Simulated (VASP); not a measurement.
# GaAs (F-43m) in VASP: a series of runs, part 2 of 2

VASP 6.6.1. The steps go on from the part before.

## (3) Dielectric tensor, LDA

INCAR reads:

```
PREC     = Accurate       # precision mode
ENCUT    = 400            # plane-wave cutoff, eV
EDIFF    = 1E-8           # SCF threshold, eV
ISMEAR   = 0              # smearing method
SIGMA    = 0.01           # smearing width, eV
LREAL    = F              # projectors in reciprocal space
LASPH    = T              # aspherical terms in the spheres
NELM     = 120            # most SCF steps
ALGO     = Normal         # electronic algorithm
ISIF     = 2              # what is computed and relaxed
LWAVE    = F              # write WAVECAR
LCHARG   = F              # write CHGCAR
LEPSILON = T              # dielectric tensor by DFPT
GGA_COMPAT= F
```

KPOINTS reads:

```
Automatic mesh
0
Gamma
  8 8 8
```

POSCAR reads:

```
GaAs
1.0
    0.0000000000      2.8268500000      2.8268500000
    2.8268500000      0.0000000000      2.8268500000
    2.8268500000      2.8268500000      0.0000000000
As Ga
1 1
Direct
    0.7500000000      0.7500000000      0.7500000000
    0.0000000000      0.0000000000      0.0000000000
```

Potentials or basis: VASP PAW LDA potentials, release 64 (As, Ga_d).

The run is started by

```bash
$ cat potpaw_LDA.64/As/POTCAR potpaw_LDA.64/Ga_d/POTCAR > POTCAR
$ mpirun -np 1 vasp_std > vasp.out
```

OUTCAR:

```text
PREC = Accurate
   ENCUT = 400
   EDIFF = 1E-8
   ISMEAR = 0
   LREAL = F
   LASPH = T
   NELM = 120
   ISIF = 2
   LEPSILON = T

 ion  position               nearest neighbor table
   1  0.750  0.750  0.750-   2 2.45   2 2.45   2 2.45   2 2.45
   2  0.000  0.000  0.000-   1 2.45   1 2.45   1 2.45   1 2.45

  LATTYP: Found a face centered cubic cell.
 ALAT       =     5.6537000000

  Lattice vectors:

 A1 = (   0.0000000000,   2.8268500000,   2.8268500000)
 A2 = (   2.8268500000,   0.0000000000,   2.8268500000)
 A3 = (   2.8268500000,   2.8268500000,   0.0000000000)

Analysis of symmetry for initial positions (statically):
[... 630 lines left out ...]
    -0.00018  1.27024  0.00000
     1.27024 -0.00018  0.00000
     0.00000  0.00000 -0.00038

 MACROSCOPIC STATIC DIELECTRIC TENSOR (including local field effects in DFT)
 ------------------------------------------------------
          70.752301    -0.000000    -0.000000
          -0.000000    70.752301     0.000000
          -0.000000     0.000000    70.752301
 ------------------------------------------------------

 PIEZOELECTRIC TENSOR (including local field effects)  for field in x, y, z        (e  Angst)
          XX          YY          ZZ          XY          YZ          ZX
  --------------------------------------------------------------------------------
  x    -0.00000    -0.00000     0.00000     0.00000     3.59174    -0.00000
  y    -0.00000     0.00000    -0.00000     0.00000     0.00000     3.59174
  z    -0.00000    -0.00000     0.00000     3.59174     0.00000     0.00000

 PIEZOELECTRIC TENSOR (including local field effects)  for field in x, y, z        (C/m^2)
          XX          YY          ZZ          XY          YZ          ZX
  --------------------------------------------------------------------------------
  x    -0.00000    -0.00000     0.00000     0.00000     1.27373    -0.00000
  y    -0.00000     0.00000    -0.00000     0.00000     0.00000     1.27373
  z    -0.00000    -0.00000     0.00000     1.27373     0.00000     0.00000

 BORN EFFECTIVE CHARGES (including local field effects) (in |e|, cummulative output)
 ---------------------------------------------------------------------------------
 ion    1
    1    -2.37450    -0.00000    -0.00000
    2     0.00000    -2.37450     0.00000
    3    -0.00000     0.00000    -2.37450
 ion    2
    1     2.37450     0.00000     0.00000
    2    -0.00000     2.37450    -0.00000
    3     0.00000     0.00000     2.37450
```

stdout:

```text
POSCAR found type information on POSCAR AsGa
 POSCAR found :  2 types and       2 ions
 scaLAPACK will be used
 LDA part: xc-table for (Slater(with rela. corr.)+CA(PZ))
 , standard interpolation
 POSCAR, INCAR and KPOINTS ok, starting setup
 FFT: planning ... GRIDC
 FFT: planning ... GRID_SOFT
 FFT: planning ... GRID
 WAVECAR not read
 entering main loop
 Linear response reoptimize wavefunctions to high precision
 Linear response G [H, r] |phi>, progress :
  Direction:   1
 Linear response G [H, r] |phi>, progress :
  Direction:   2
 Linear response G [H, r] |phi>, progress :
  Direction:   3
 Linear response to external field (no local field effect), progress :
  Direction:   1
 dielectric tensor                  component  1 :    74.899    11.255     3.364
 Linear response to external field (no local field effect), progress :
  Direction:   2
 dielectric tensor                  component  2 :    11.254    75.425    -3.733
 Linear response to external field (no local field effect), progress :
  Direction:   3
 dielectric tensor                  component  3 :     3.368    -3.735    64.966
 Linear response to external field, progress :
  Direction:   1
 dielectric tensor                  component  1 :    70.752     5.902     2.004
 Linear response to external field, progress :
  Direction:   2
 dielectric tensor                  component  2 :     5.816    70.752     1.940
 Linear response to external field, progress :
  Direction:   3
 dielectric tensor                  component  3 :     4.745     3.160    70.752
 Born effective charges drift removed
```

Wall time 3.5 min (1 thread of AMD EPYC 7R13 (Zen 3), shared host); peak memory 0.2 GiB.

Results:

```
Band gap on the k mesh                  : 0.33 eV, direct
Electronic dielectric tensor (diagonal) : 70.75
Born charges (mean of the diagonal)     : As -2.37; Ga +2.37 e
```

Levels at points of the mesh, in eV from the valence-band top:
```
           k point  band 7  band 8  band 9  band 10  band 11  band 12
(0.00, 0.00, 0.00)    0.00    0.00    0.00     0.33     3.67     3.67
(0.50, 0.00, 0.00)   -6.69   -1.15   -1.15     0.86     4.58     4.58
(0.50, 0.50, 0.00)   -6.88   -2.69   -2.69     1.34     1.55    10.04
```

Electronic dielectric tensor:
```
70.75  0.00  0.00
 0.00 70.75  0.00
 0.00  0.00 70.75
```

Born effective charge tensors (e):
atom 1, As
```
-2.37  0.00  0.00
 0.00 -2.37  0.00
 0.00  0.00 -2.37
```
atom 2, Ga
```
2.37 0.00 0.00
0.00 2.37 0.00
0.00 0.00 2.37
```

Caveat: the gap is small at this level, which inflates the dielectric constant.

## (4) Elastic constants, LDA

INCAR reads:

```
  PREC = Accurate
  ENCUT = 600
  EDIFF = 1E-8
  ISMEAR = -1
  SIGMA = 0.05
  LREAL = F
  LASPH = T
  NELM = 60
  ALGO = Normal
  ISIF = 3
  LWAVE = F
  LCHARG = F
  IBRION = 6
  NFREE = 2
  POTIM = 0.015
  NSW = 1
```

KPOINTS reads:

```
regular mesh
0
Gamma
  6 6 6
```

POSCAR is that of step 3.

The run is started by

```bash
$ cat potpaw_LDA.64/As/POTCAR potpaw_LDA.64/Ga_d/POTCAR > POTCAR
$ mpirun -np 1 vasp_std > vasp.out
```

Wall time 2.3 min (1 thread of Intel Xeon 6975P-C (Granite Rapids), shared host); peak memory 0.23 GiB.

It converged, with:

```yaml
Elastic_constants_C11_C12_C44: 108, 45, 56 GPa
Voigt_bulk_modulus: 66 GPa
Highest_phonon_frequency_at_Γ_LO-TO_splitting_left_out: 262 cm⁻¹
```

Phonon frequencies in cm⁻¹ (negative: imaginary):
| q point | frequencies |
| --- | --- |
| (0.000, 0.000, 0.000) | 0 0 0 262 262 262 |

Elastic tensor in Voigt notation (GPa, in the Cartesian axes of the cell as first typed):
```
108  45  45   0   0   0
 45 108  45   0   0   0
 45  45 108   0   0   0
  0   0   0  56   0   0
  0   0   0   0  56   0
  0   0   0   0   0  56
```

Clamped-ion elastic tensor (GPa):
```
108  45  45   0   0   0
 45 108  45   0   0   0
 45  45 108   0   0   0
  0   0   0  73   0   0
  0   0   0   0  73   0
  0   0   0   0   0  73
```

Note on the elastic constants: the cell is under a tension of 1.6 GPa (a pressure of −1.6 GPa), the mean of the first three numbers on OUTCAR's first "in kB" line. With IBRION = 6, VASP's tables follow a convention in which the nine constants of the upper-left block (C11, C12, …, C33) lack the cell's pressure, while stability, moduli and sound speeds follow from the slopes of stress against strain, which include it. So 1.6 GPa was taken from those nine, and the others, such as C44, are unchanged. That makes C11 108 GPa in place of 110, and the Voigt bulk modulus 66 GPa in place of 67.

Caveat: the cell is under stress, which shifts elastic constants.

## (5) Elastic constants, LDA

INCAR reads:

```
ALGO = Normal
EDIFF = 1E-8
ENCUT = 600
GGA = CA
IBRION = 6
ISIF = 3
ISMEAR = 0
LASPH = True
LCHARG = False
LREAL = False
LWAVE = False
NELM = 80
NFREE = 2
NSW = 1
POTIM = 0.015
PREC = Accurate
SIGMA = 0.01
```

KPOINTS reads:

```
k-points
0
Gamma
  7 7 7
```

POSCAR is that of step 4.

The run is started by

```bash
$ cat potpaw_LDA.64/As/POTCAR potpaw_LDA.64/Ga_d/POTCAR > POTCAR
$ mpirun -np 1 vasp_std > vasp.out
```

Wall time 5 min (1 thread of Intel Xeon 6975P-C, shared host); peak memory 0.26 GiB.

It converged, with:

```yaml
Elastic_constants_C11_C12_C44: 109, 46, 56 GPa
Voigt_bulk_modulus: 67 GPa
Highest_phonon_frequency_at_Γ_LO-TO_splitting_left_out: 262 cm⁻¹
```

Phonon frequencies in cm⁻¹ (negative: imaginary):
| q point | frequencies |
| --- | --- |
| (0.000, 0.000, 0.000) | 0 0 0 262 262 262 |

Elastic tensor in Voigt notation (GPa, in the Cartesian axes of the cell as first typed):
```
109  46  46   0   0   0
 46 109  46   0   0   0
 46  46 109   0   0   0
  0   0   0  56   0   0
  0   0   0   0  56   0
  0   0   0   0   0  56
```

Clamped-ion elastic tensor (GPa):
```
109  46  46   0   0   0
 46 109  46   0   0   0
 46  46 109   0   0   0
  0   0   0  73   0   0
  0   0   0   0  73   0
  0   0   0   0   0  73
```

Note on the elastic constants: here the cell is under a tension of 1.7 GPa (a pressure of −1.7 GPa), so 1.7 GPa was taken from the nine constants of the upper-left block (C11, C12, …, C33). That makes C11 109 GPa in place of 111, and the Voigt bulk modulus 67 GPa in place of 69.

Caveat: the cell is under stress, which shifts elastic constants.

## (6) Elastic constants, PBEsol

INCAR reads:

```
SYSTEM = GaAs
  PREC = Accurate
  ENCUT = 600
  EDIFF = 1E-8
  ISMEAR = 0
  SIGMA = 0.01
  LREAL = .FALSE.
  LASPH = .TRUE.
  NELM = 60
  ALGO = Normal
  ISIF = 3
  LWAVE = .FALSE.
  LCHARG = .FALSE.
  GGA = PS
  NBANDS = 16
  IBRION = 6
  NFREE = 2
  POTIM = 0.015
  NSW = 1
```

KPOINTS reads:

```
Automatic mesh
0
G
  7 7 7
  0 0 0
```

POSCAR is that of step 5.

Potentials or basis: VASP PAW PBE potentials, release 64 (As, Ga_d).

The run is started by

```bash
$ cat potpaw_PBE.64/As/POTCAR potpaw_PBE.64/Ga_d/POTCAR > POTCAR
$ mpirun -np 1 vasp_std > vasp.out
```

It took 7.5 min on 1 thread of Intel Xeon Platinum 8488C (Sapphire Rapids), shared host; peak memory 0.29 GiB.

The run converged. Its results:

| Item | Value |
| --- | --- |
| Elastic constants C11, C12, C44 | 112, 51, 55 GPa |
| Voigt bulk modulus | 71 GPa |
| Highest phonon frequency at Γ, LO-TO splitting left out | 265 cm⁻¹ |

Phonon frequencies in cm⁻¹ (negative: imaginary):
| q point | frequencies |
| --- | --- |
| (0.000, 0.000, 0.000) | 0 0 0 265 265 265 |

Elastic tensor in Voigt notation (GPa, in the Cartesian axes of the cell as first typed):
```
112  51  51   0   0   0
 51 112  51   0   0   0
 51  51 112   0   0   0
  0   0   0  55   0   0
  0   0   0   0  55   0
  0   0   0   0   0  55
```

Clamped-ion elastic tensor (GPa):
```
112  51  51   0   0   0
 51 112  51   0   0   0
 51  51 112   0   0   0
  0   0   0  76   0   0
  0   0   0   0  76   0
  0   0   0   0   0  76
```

Note on the elastic constants: here the cell is under a pressure of 0.31 GPa, so 0.31 GPa was added to the nine constants of the upper-left block (C11, C12, …, C33). That makes C11 112 GPa in place of 111.

Caveat: the PAW data sets were made with another functional, which shifts forces and pressure a little.
